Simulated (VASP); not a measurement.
# Rb (Im-3m) in VASP: notebook

Rb is run at these levels: PBEsol; tasks: single point, relaxation of cell and atoms.

Program: VASP 6.6.1. These are calculated values, not measurements. Logs are shortened: lines on timing, memory, paths and dates and some standing lists are left out, and cuts for length are marked.

**1. The cell of the first run**

The structure is cubic, space group Im-3m (No. 229). Conventional cell: a = 4.947 Å, b = 4.947 Å, c = 4.947 Å, α = 90.00°, β = 90.00°, γ = 90.00°. Rb (site symmetry m-3m) has 14 Rb at 4.28 to 4.95 Å within 5.6 Å.

**2. Single point, PBEsol**

INCAR reads:

```
PREC = Accurate
ENCUT = 520
EDIFF = 1E-6
ISMEAR = -1
SIGMA = 0.05
LREAL = F
LASPH = T
NELM = 60
ALGO = Normal
ISIF = 2
LWAVE = F
LCHARG = F
GGA = PS
NBANDS = 10
```

KPOINTS reads:

```
Automatic mesh
0
Gamma
  11 11 11
```

POSCAR reads:

```
Rb
1.0
   -2.4735515792      2.4735515792      2.4735515792
    2.4735515792     -2.4735515792      2.4735515792
    2.4735515792      2.4735515792     -2.4735515792
Rb
1
Direct
    0.0000000000      0.0000000000      0.0000000000
```

Potentials or basis: VASP PAW PBE potentials, release 64 (Rb_sv).

Launch:

```sh
cat potpaw_PBE.64/Rb_sv/POTCAR > POTCAR
mpirun -np 1 vasp_std > vasp.out
```

OUTCAR:

```text
PREC = Accurate
   ENCUT = 520
   EDIFF = 1E-6
   ISMEAR = -1
   LREAL = F
   LASPH = T
   NELM = 60
   ISIF = 2
   GGA = PS

 ion  position               nearest neighbor table
   1  0.000  0.000  0.000-

  LATTYP: Found a body centered cubic cell.
 ALAT       =     4.9471031584

  Lattice vectors:

 A1 = (  -2.4735515792,   2.4735515792,   2.4735515792)
 A2 = (   2.4735515792,  -2.4735515792,   2.4735515792)
 A3 = (   2.4735515792,   2.4735515792,  -2.4735515792)

Analysis of symmetry for initial positions (statically):
=====================================================================
 Subroutine PRICEL returns:
 Original cell was already a primitive cell.

 Routine SETGRP: Setting up the symmetry group for a
 body centered cubic supercell.

 Subroutine GETGRP returns: Found 48 space group operations
 (whereof 48 operations were pure point group operations)
 out of a pool of 48 trial point group operations.

The static configuration has the point symmetry O_h .

Analysis of symmetry for dynamics (positions and initial velocities):
=====================================================================
 Subroutine PRICEL returns:
 Original cell was already a primitive cell.

 Routine SETGRP: Setting up the symmetry group for a
 body centered cubic supercell.

 Subroutine GETGRP returns: Found 48 space group operations
 (whereof 48 operations were pure point group operations)
 out of a pool of 48 trial point group operations.

The dynamic configuration has the point symmetry O_h .

 Subroutine INISYM returns: Found 48 space group operations
 (whereof 48 operations are pure point group operations),
 and found     1 'primitive' translations

----------------------------------------------------------------------------------------

                                     Primitive cell

  volume of cell :      60.5373

  direct lattice vectors                    reciprocal lattice vectors
    -2.473551579  2.473551579  2.473551579     0.000000000  0.202138498  0.202138498
     2.473551579 -2.473551579  2.473551579     0.202138498  0.000000000  0.202138498
     2.473551579  2.473551579 -2.473551579     0.202138498  0.202138498  0.000000000

  length of vectors
     4.284317010  4.284317010  4.284317010     0.285867005  0.285867005  0.285867005

  position of ions in fractional coordinates (direct lattice)
     0.000000000  0.000000000  0.000000000

  ion indices of the primitive-cell ions
   primitive index   ion index
                 1           1

----------------------------------------------------------------------------------------

 KPOINTS: Automatic mesh

Automatic generation of k-mesh.
 Grid dimensions read from file:
 generate k-points for:   11   11   11

 Generating k-lattice:

  Cartesian coordinates                     Fractional coordinates (reciprocal lattice)
     0.000000000  0.018376227  0.018376227     0.090909091  0.000000000  0.000000000
     0.018376227  0.000000000  0.018376227     0.000000000  0.090909091  0.000000000
     0.018376227  0.018376227  0.000000000     0.000000000  0.000000000  0.090909091

  Length of vectors
     0.025987910  0.025987910  0.025987910

  Shift w.r.t. Gamma in fractional coordinates (k-lattice)
     0.000000000  0.000000000  0.000000000

 Subroutine IBZKPT returns following result:
 ===========================================

 Found     56 irreducible k-points:

 Following reciprocal coordinates:
            Coordinates               Weight
  0.000000  0.000000  0.000000      1.000000
  0.090909  0.000000  0.000000     12.000000
  0.181818  0.000000  0.000000     12.000000
  0.272727  0.000000  0.000000     12.000000
  0.363636  0.000000  0.000000     12.000000
  0.454545  0.000000  0.000000     12.000000
[... 16 lines left out ...]
  0.272727  0.181818  0.090909     48.000000
  0.363636  0.181818  0.090909     24.000000
 [... further k-points ...]
   k-points           NKPTS =     56   k-points in BZ     NKDIM =     56   number of bands    NBANDS=     10
   number of dos      NEDOS =    301   number of ions     NIONS =      1
   total plane-waves  NPLWV =  32768
   dimension x,y,z NGX =    32 NGY =   32 NGZ =   32
   dimension x,y,z NGXF=    64 NGYF=   64 NGZF=   64
   ions per type =               1
   NGX,Y,Z   is equivalent  to a cutoff of  12.42, 12.42, 12.42 a.u.
   NGXF,Y,Z  is equivalent  to a cutoff of  24.83, 24.83, 24.83 a.u.
 SYSTEM =  unknown system
   PREC   = accura    normal or accurate (medium, high low for compatibility)
   ISTART =      0    job   : 0-new  1-cont  2-samecut
   ICHARG =      2    charge: 1-file 2-atom 10-const
   ISPIN  =      1    spin polarized calculation?
   LNONCOLLINEAR =      F non collinear calculations
   LSORBIT =      F    spin-orbit coupling
   LASPH  =      T    aspherical Exc in radial PAW
   ENCUT  =  520.0 eV  38.22 Ry    6.18 a.u.   7.97  7.97  7.97*2*pi/ulx,y,z
   NELM   =     60;   NELMIN=  2; NELMDL= -5     # of ELM steps
   EDIFF  = 0.1E-05   stopping-criterion for ELM
   LREAL  =      F    real-space projection
   EDIFFG = 0.1E-04   stopping-criterion for IOM
   NSW    =      0    number of steps for IOM
   IBRION =     -1    ionic relax: 0-MD 1-quasi-New 2-CG
   NFREE  =      0    steps in history (QN), initial steepest desc. (CG)
   ISIF   =      2    stress and relaxation
   ISYM   =      2    0-nonsym 1-usesym 2-fastsym
   POTIM  = 0.5000    time-step for ionic-motion
   TEBEG  =    0.0;   TEEND  =   0.0 temperature during run
   PSTRESS=    0.0 pullay stress
   NELECT =       9.0000    total number of electrons
   NUPDOWN=      -1.0000    fix difference up-down
   EMIN   =  10.00;   EMAX   =-10.00  energy-range for DOS
   EFERMI =   0.00;   METHOD = LEGACY
   ISMEAR =    -1;   SIGMA  =   0.05  broadening in eV -4-tet -1-fermi 0-gaus
   EFERMI_NEDOS =   21; number of points for ismear=-14 and -15
   IALGO  =     38    algorithm
   IMIX   =      4    mixing-type and parameters
     AMIX     =   0.40;   BMIX     =  1.00
     AMIX_MAG =   1.60;   BMIX_MAG =  1.00
  volume/ion in A,a.u.               =      60.54       408.53
  Fermi-wavevector in a.u.,A,eV,Ry     =   0.867257  1.638879 10.233424  0.752135
  Thomas-Fermi vector in A             =   1.985765
   LORBIT       =      0    0 simple, 1 ext, 2 COOP (PROOUT), +10 PAW based schemes
   GGA     = PS    functional components
   LHFCALC =     F    Hartree Fock is set to
   AEXX    =    0.0000 exact exchange contribution
   IVDW    =     0    specifies the selected vdW correction
   LEPSILON=     F    determine dielectric tensor
   LRPA    =     F    only Hartree local field effects (RPA)
 non-spin polarized calculation
  energy-cutoff  :      520.00
  volume of cell :       60.54
 maximum number of plane-waves:      1646
   NGX = 15   NGY = 15   NGZ = 15

 number of electron       9.0000000 magnetization

 Free energy of the ion-electron system (eV)
  ---------------------------------------------------
  ext. energy  EPLUGINS =         0.00000000
  ---------------------------------------------------
  free energy    TOTEN  =        -0.90838818 eV

  energy without entropy =       -0.90196482  energy(sigma->0) =       -0.90517650

 E-fermi :   1.0701     XC(G=0):  -6.6513

 val. band max:        1.0554458507   @ k =  -0.3636   0.4545   0.0909
 cond. band min:       1.1236472301   @ k =  -0.4545   0.4545   0.0909
 fundamental gap:      0.0682013794
 Fermi energy:         1.0701249646

 k-point     1 :       0.0000    0.0000    0.0000
  band No.  band energies     occupation
      1     -27.6884      2.00000
      2     -11.6396      2.00000
      3     -11.6396      2.00000
      4     -11.6396      2.00000
      5      -1.5034      2.00000
      6       5.0518      0.00000
      7       5.0518      0.00000
      8       5.0518      0.00000
      9       6.3494      0.00000
     10       6.3494      0.00000

 k-point     2 :       0.0909    0.0000    0.0000
  band No.  band energies     occupation
      1     -27.6862      2.00000
      2     -11.6707      2.00000
      3     -11.6487      2.00000
      4     -11.6399      2.00000
      5      -1.3570      2.00000
      6       4.8705      0.00000
      7       4.8773      0.00000
      8       5.1979      0.00000
      9       6.0783      0.00000
     10       6.3030      0.00000

 k-point     3 :       0.1818    0.0000    0.0000
  band No.  band energies     occupation
      1     -27.6804      2.00000
      2     -11.7521      2.00000
      3     -11.6730      2.00000
      4     -11.6406      2.00000
      5      -0.9401      2.00000
      6       4.2468      0.00000
      7       4.4769      0.00000
      8       5.6300      0.00000
      9       6.0106      0.00000
     10       6.2483      0.00000

 k-point     4 :       0.2727    0.0000    0.0000
  band No.  band energies     occupation
      1     -27.6726      2.00000
      2     -11.8548      2.00000
      3     -11.7045      2.00000
      4     -11.6416      2.00000
      5      -0.3180      2.00000
      6       3.4914      0.00000
      7       4.0786      0.00000
      8       6.2030      0.00000
      9       6.3090      0.00000
     10       6.3298      0.00000
[... 222 lines left out ...]
 k-point    22 :       0.1818    0.1818    0.0909
  band No.  band energies     occupation
      1     -27.6650      2.00000
      2     -11.9215      2.00000
      3     -11.7301      2.00000
      4     -11.6871      2.00000
      5       0.5873      1.99987
      6       3.0255      0.00000
      7       3.2639      0.00000
      8       6.5827      0.00000
      9       6.8160      0.00000
     10       7.0159      0.00000

 k-point    23 :       0.2727    0.1818    0.0909
  band No.  band energies     occupation
      1     -27.6609      2.00000
      2     -11.9382      2.00000
      3     -11.7777      2.00000
      4     -11.6960      2.00000
      5       1.3083      0.01691
      6       2.6219      0.00000
      7       3.0538      0.00000
      8       6.3768      0.00000
      9       6.8861      0.00000
     10       7.2784      0.00000

 k-point    24 :       0.3636    0.1818    0.0909
  band No.  band energies     occupation
      1     -27.6594      2.00000
      2     -11.9389      2.00000
      3     -11.8017      2.00000
      4     -11.6985      2.00000
      5       1.7767      0.00000
      6       2.3174      0.00000
      7       2.9836      0.00000
      8       6.0942      0.00000
      9       7.1435      0.00000
     10       7.2369      0.00000

 [... further k-points ...]

------------------------ aborting loop because EDIFF is reached ----------------------------------------

  FORCE on cell =-STRESS in cart. coord.  units (eV):
  Direction    XX          YY          ZZ          XY          YZ          ZX
  --------------------------------------------------------------------------------------
  -------------------------------------------------------------------------------------
  Total        0.7481849      0.7481849      0.7481849      0.0000000      0.0000000     -0.0000000
  in kB       19.8014331     19.8014331     19.8014331      0.0000000      0.0000000     -0.0000000
  external PRESSURE =      19.8014331 kB  Pullay stress =       0.0000000 kB

 VOLUME and BASIS-vectors are now :
 -----------------------------------------------------------------------------
  energy-cutoff  :      520.00
  volume of cell :       60.54
      direct lattice vectors                 reciprocal lattice vectors
    -2.473551579  2.473551579  2.473551579     0.000000000  0.202138498  0.202138498
     2.473551579 -2.473551579  2.473551579     0.202138498  0.000000000  0.202138498
     2.473551579  2.473551579 -2.473551579     0.202138498  0.202138498  0.000000000

 POSITION                                       TOTAL-FORCE (eV/Angst)
 -----------------------------------------------------------------------------------
      0.00000      0.00000      0.00000        -0.000000      0.000000      0.000000
 -----------------------------------------------------------------------------------
    total drift:                                0.000000      0.000000     -0.000000

  FREE ENERGIE OF THE ION-ELECTRON SYSTEM (eV)
  ---------------------------------------------------
  free  energy   TOTEN  =        -0.9083881758 eV

  energy  without entropy=       -0.9019648216  energy(sigma->0) =       -0.90517650
```

Run time: 9.4 s. Hardware: 1 thread of Intel Xeon 6975P-C (Granite Rapids), shared host; peak memory 0.18 GiB.

What came out:

```yaml
Free_energy: -0.9084 eV
Pressure: 2.0 GPa
Band_gap_on_the_k_mesh: zero (an odd number of electrons rules out a gap without spin polarisation)
```

Caveat: the PAW data sets were made with another functional, which shifts forces and pressure a little.

**3. Relaxation of cell and atoms, PBEsol, target pressure 2 GPa, at which the enthalpy is minimised**

INCAR reads:

```
SYSTEM = Rb
PREC = Accurate
ENCUT = 600
EDIFF = 1E-6
ISMEAR = -1
SIGMA = 0.05
LREAL = .False.
LASPH = .True.
NELM = 60
ALGO = Normal
ISIF = 3
LWAVE = .False.
LCHARG = .False.
GGA = PS
IBRION = 2
NSW = 60
EDIFFG = -0.005
PSTRESS = 20.0
```

KPOINTS reads:

```
regular mesh
0
Gamma
  11 11 11
  0 0 0
```

POSCAR is that of step 2.

Potentials or basis: VASP PAW PBE potentials, release 64 (Rb_sv).

Launch:

```sh
cat potpaw_PBE.64/Rb_sv/POTCAR > POTCAR
mpirun -np 1 vasp_std > vasp.out
```

OUTCAR:

```text
SYSTEM = Rb
   PREC = Accurate
   ENCUT = 600
   EDIFF = 1E-6
   ISMEAR = -1
   LREAL = .False.
   LASPH = .True.
   NELM = 60
   ISIF = 3
   GGA = PS
   IBRION = 2
   NSW = 60
   EDIFFG = -0.005
   PSTRESS = 20.0

 ion  position               nearest neighbor table
   1  0.000  0.000  0.000-

  LATTYP: Found a body centered cubic cell.
 ALAT       =     4.9471031584

  Lattice vectors:

 A1 = (  -2.4735515792,   2.4735515792,   2.4735515792)
 A2 = (   2.4735515792,  -2.4735515792,   2.4735515792)
 A3 = (   2.4735515792,   2.4735515792,  -2.4735515792)

Analysis of symmetry for initial positions (statically):
=====================================================================
 Subroutine PRICEL returns:
 Original cell was already a primitive cell.

 Routine SETGRP: Setting up the symmetry group for a
 body centered cubic supercell.

 Subroutine GETGRP returns: Found 48 space group operations
 (whereof 48 operations were pure point group operations)
 out of a pool of 48 trial point group operations.

The static configuration has the point symmetry O_h .

Analysis of symmetry for dynamics (positions and initial velocities):
=====================================================================
 Subroutine PRICEL returns:
 Original cell was already a primitive cell.

 Routine SETGRP: Setting up the symmetry group for a
 body centered cubic supercell.

 Subroutine GETGRP returns: Found 48 space group operations
 (whereof 48 operations were pure point group operations)
 out of a pool of 48 trial point group operations.

The dynamic configuration has the point symmetry O_h .

 Subroutine INISYM returns: Found 48 space group operations
 (whereof 48 operations are pure point group operations),
 and found     1 'primitive' translations

[... 165 lines left out ...]
    total drift:                               -0.000000      0.000000      0.000000

  FREE ENERGIE OF THE ION-ELECTRON SYSTEM (eV)
  ---------------------------------------------------
  free  energy   TOTEN  =        -0.9084111857 eV

  energy  without entropy=       -0.9019879324  energy(sigma->0) =       -0.90519956

  enthalpy is  TOTEN    =        -0.1527235490 eV   P V=        0.7556876367

--------------------------------------- Ionic step        2  -------------------------------------------

 number of electron       9.0000000 magnetization

 Free energy of the ion-electron system (eV)
  ---------------------------------------------------
  ext. energy  EPLUGINS =         0.00000000
  ---------------------------------------------------
  free energy    TOTEN  =        -0.90770723 eV

  energy without entropy =       -0.90127949  energy(sigma->0) =       -0.90449336

 E-fermi :   1.0733     XC(G=0):  -6.6541

 val. band max:        1.0587215466   @ k =  -0.3636   0.4545   0.0909
 cond. band min:       1.1264662988   @ k =  -0.4545   0.4545   0.0909
 fundamental gap:      0.0677447522
 Fermi energy:         1.0732965872

 k-point     1 :       0.0000    0.0000    0.0000
  band No.  band energies     occupation
      1     -27.6852      2.00000
      2     -11.6361      2.00000
      3     -11.6361      2.00000
      4     -11.6361      2.00000
      5      -1.5015      2.00000
      6       5.0555      0.00000
      7       5.0555      0.00000
      8       5.0555      0.00000
[... 243 lines left out ...]
 k-point    24 :       0.3636    0.1818    0.0909
  band No.  band energies     occupation
      1     -27.6560      2.00000
      2     -11.9363      2.00000
      3     -11.7987      2.00000
      4     -11.6952      2.00000
      5       1.7798      0.00000
      6       2.3216      0.00000
      7       2.9867      0.00000
      8       6.1013      0.00000

 [... further k-points ...]

------------------------ aborting loop because EDIFF is reached ----------------------------------------

  FORCE on cell =-STRESS in cart. coord.  units (eV):
  Direction    XX          YY          ZZ          XY          YZ          ZX
  --------------------------------------------------------------------------------------
  -------------------------------------------------------------------------------------
  Total        0.7531728      0.7531728      0.7531728     -0.0000000      0.0000000      0.0000000
  in kB       19.9521119     19.9521119     19.9521119     -0.0000000      0.0000000      0.0000000
  external PRESSURE =      -0.0478881 kB  Pullay stress =      20.0000000 kB

 VOLUME and BASIS-vectors are now :
 -----------------------------------------------------------------------------
  energy-cutoff  :      600.00
  volume of cell :       60.48
      direct lattice vectors                 reciprocal lattice vectors
    -2.472779819  2.472779819  2.472779819     0.000000000  0.202201586  0.202201586
     2.472779819 -2.472779819  2.472779819     0.202201586  0.000000000  0.202201586
     2.472779819  2.472779819 -2.472779819     0.202201586  0.202201586  0.000000000

 POSITION                                       TOTAL-FORCE (eV/Angst)
 -----------------------------------------------------------------------------------
      0.00000      0.00000      0.00000         0.000000     -0.000000      0.000000
 -----------------------------------------------------------------------------------
    total drift:                               -0.000000      0.000000      0.000000

  FREE ENERGIE OF THE ION-ELECTRON SYSTEM (eV)
  ---------------------------------------------------
  free  energy   TOTEN  =        -0.9077072335 eV

  energy  without entropy=       -0.9012794856  energy(sigma->0) =       -0.90449336

  enthalpy is  TOTEN    =        -0.1527267113 eV   P V=        0.7549805223

 reached required accuracy - stopping structural energy minimisation
```

CONTCAR:

```text
Rb
   1.00000000000000
    -2.4727798185944669    2.4727798185944669    2.4727798185944669
     2.4727798185944669   -2.4727798185944669    2.4727798185944669
     2.4727798185944669    2.4727798185944669   -2.4727798185944669
  Rb
     1
Direct
     0.0000000000000000    0.0000000000000000    0.0000000000000000

  0.00000000E+00  0.00000000E+00  0.00000000E+00
```

Wall time 20 s (1 thread of Intel Xeon 6975P-C (Granite Rapids), shared host); peak memory 0.21 GiB.

Results:

* Free energy: -0.9077 eV
* Relaxed volume: 60.48 Å³/atom
* Relaxed cell: a = 4.283 Å, b = 4.283 Å, c = 4.283 Å, α = 109.47°, β = 109.47°, γ = 109.47°
* Space group after relaxing (to 0.1 Å): Im-3m (No. 229)
* Energy change on relaxing (the run minimises the enthalpy): +0.7 meV/atom
* Ionic steps: 2
* Pressure after relaxing: 2.0 GPa
* Band gap on the k mesh: zero (an odd number of electrons rules out a gap without spin polarisation)

The path:
```tsv
step	energy change (eV)	largest force (eV/Å)	pressure (GPa)	volume (Å³)
1	0.0000	0.0000	1.98	60.54
2	0.0007	0.0000	2.00	60.48
```

Final structure:
```
Rb
1.0
    -2.47278    2.47278    2.47278
     2.47278   -2.47278    2.47278
     2.47278    2.47278   -2.47278
Rb
1
Direct
  0.00000 0.00000 0.00000
```

Levels at points of the mesh, in eV from the Fermi level:
```tsv
k point	band 2	band 3	band 4	band 5	band 6	band 7	band 8
(0.00, 0.00, 0.00)	-12.71	-12.71	-12.71	-2.57	3.98	3.98	3.98
```

Caveat: the cell is relaxed towards a set pressure, so the run minimises the enthalpy, not the energy; the PAW data sets were made with another functional, which shifts forces and pressure a little.

The gap in the log of VASP goes by the Fermi energy; the results here count the filled bands.